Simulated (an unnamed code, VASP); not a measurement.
One calculation of Ta, two programs

File INCAR:

```
PREC     = Accurate       # precision mode
ENCUT    = 520            # plane-wave cutoff, eV
EDIFF    = 1E-6           # SCF threshold, eV
ISMEAR   = -1             # smearing method
SIGMA    = 0.05           # smearing width, eV
LREAL    = F              # projectors in reciprocal space
LASPH    = T              # aspherical terms in the spheres
NELM     = 80             # most SCF steps
ALGO     = Normal         # electronic algorithm
ISIF     = 2              # what is computed and relaxed
LWAVE    = F              # write WAVECAR
LCHARG   = T              # write CHGCAR
LDIPOL   = T            
IDIPOL   = 3            
DIPOL    = 0.5 0.5 0.500
LELF     = T              # ELF
LVHAR    = T            
LVACPOTAV= T            
NBANDS   = 36             # bands
```

The input KPOINTS:

```
regular mesh
0
Gamma
  11 11 1
```

File POSCAR:

```
Ta
1.0
    3.2528507656      0.0000000000      0.0000000000
    0.0000000000      3.2528507656      0.0000000000
    0.0000000000      0.0000000000     22.5057000000
Ta
5
Direct
    0.0000000000      0.0000000000      0.3640668192
    0.5000000000      0.5000000000      0.4265415960
    0.0000000000      0.0000000000      0.5000000001
    0.5000000000      0.5000000000      0.5734584040
    0.0000000000      0.0000000000      0.6359331808
```

Input for the unnamed code:

```yaml
crystal:
  lattice:
    - [3.2528507656, 0.0, 0.0]
    - [0.0, 3.2528507656, 0.0]
    - [0.0, 0.0, 22.5057]
  atoms:
    - { symbol: Ta, position: [0.0, 0.0, 0.3640668192] }
    - { symbol: Ta, position: [0.5, 0.5, 0.426541596] }
    - { symbol: Ta, position: [0.0, 0.0, 0.5000000001] }
    - { symbol: Ta, position: [0.5, 0.5, 0.573458404] }
    - { symbol: Ta, position: [0.0, 0.0, 0.6359331808] }
  periodic: [true, true, false]
kpoints:
  mp_grid: { grid: [11, 11, 1] }
scf:
  occupations: { method: fermi_dirac, width: 0.05 }
hamiltonian:
  xc: lda
  pseudopotentials: { kind: all_electron, lapw: { basis_error: 0.001 } }
output:
  forces: true
  stress: true
  eigenvalues: true
```

Alike in both runs: task single point; functional LDA; k mesh 11 × 11 × 1; occupations fermi-dirac, width 0.05 eV; no spin polarisation.

```csv
,VASP,unnamed code
version,VASP 6.6.1,unnamed code
potentials or method,"VASP PAW LDA potentials, release 64 (Ta_pv), cutoff 520 eV","all-electron LAPW, scalar-relativistic"
```

|  | VASP | unnamed code | unnamed code less VASP |
| --- | --- | --- | --- |
| rms of the force components (eV/Å) | 0.021 | 0.005 | -0.0165 |

LDA's correlation is that of Perdew and Zunger in VASP and of Perdew and Wang (1992) in the unnamed code. Atom by atom the forces differ by 0.026 eV/Å (rms over components). The unnamed code ran all-electron here, and VASP with PAW potentials. The unnamed code's warnings: slab cell height set.

Neither program's run includes spin-orbit coupling.

Cost of the runs:

- unnamed code: 84 s of wall time on 2 threads of an Intel Xeon 6975P-C (Granite Rapids), started by `dft run input.yaml --threads 2 --pin off --max-ram 4096MiB --backend cpu --events-out ev --progress --plain --runs-dir out`.

Each time is that of a single run on a shared host, so it is rough. A run may also have computed things that aren't shown. The unnamed code was a development build. These times show the scale of the cost.
